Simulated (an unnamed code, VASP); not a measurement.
## YN: VASP beside the unnamed code

File POSCAR:

```
YN
1.0
    0.0000000000      2.6337218740      2.6337218740
    2.6337218740      0.0000000000      2.6337218740
    2.6337218740      2.6337218740      0.0000000000
Y N
1 1
Direct
    0.0000000000      0.0000000000      0.0000000000
    0.2500000000      0.2500000000      0.2500000000
```

Contents of INCAR.step1:

```
PREC = Accurate ; ENCUT = 660
ISMEAR = 0 ; SIGMA = 0.01
LREAL = F ; LASPH = T
NELM = 120 ; NBANDS = 15
GGA = PE ; ALGO = Normal
EDIFF = 1E-5 ; LWAVE = T
LCHARG = F ; GGA_COMPAT = F
```

INCAR.step2

```
PREC = Accurate ; ENCUT = 660
EDIFF = 1E-6 ; ISMEAR = 0
SIGMA = 0.01 ; LREAL = F
LASPH = T ; NELM = 120
ALGO = Normal ; ISIF = 2
LWAVE = F ; LCHARG = F
METAGGA = R2SCAN ; LMIXTAU = T
NBANDS = 15 ; ISTART = 1
GGA_COMPAT = F
```

The input KPOINTS:

```
Automatic mesh
0
Gamma
  8 8 8
```

Input for the unnamed code:

```yaml
crystal:
  lattice:
    - [0.0, 2.633721874, 2.633721874]
    - [2.633721874, 0.0, 2.633721874]
    - [2.633721874, 2.633721874, 0.0]
  atoms:
    - { symbol: "Y", position: [0.0, 0.0, 0.0] }
    - { symbol: "N", position: [0.25, 0.25, 0.25] }
kpoints:
  mp_grid: { grid: [8, 8, 8] }
  band_path:
    path:
      - [0.0, 0.0, 0.0]
      - [-0.5, -0.5, 0.0]
      - [-0.375, -0.375, 0.25]
      - [-0.375, 0.0, 0.375]
      - [0.0, 0.0, 0.5]
      - [-0.5, -0.25, 0.25]
    npoints: 1
hamiltonian:
  xc: r2scan
scf:
  occupations: { method: fixed }
  n_extra_bands: 4
output:
  forces: true
  stress: true
  eigenvalues: true
```

Alike in both runs: task single point; functional r2SCAN; k mesh 8 × 8 × 8; no spin polarisation.

```csv
,VASP,unnamed code
version,VASP 6.6.1,unnamed code
potentials or method,"VASP PAW PBE potentials, release 64 (Y_sv, N)","plane waves, PAW"
plane-wave cutoff (eV),660,500
occupations,"gaussian, width 0.01 eV",fixed
valence electrons in the cell,16,16
```

The unnamed code gave:

```
gap on the k mesh at the Fermi level (eV) : 2.51
pressure (GPa)                            : 0.0
```

Task: What did VASP give for the same quantities?

Result: gap on the k mesh at the Fermi level (eV): 2.52; pressure (GPa): 0.0.

VASP's potentials were made for PBE, not for r2SCAN.
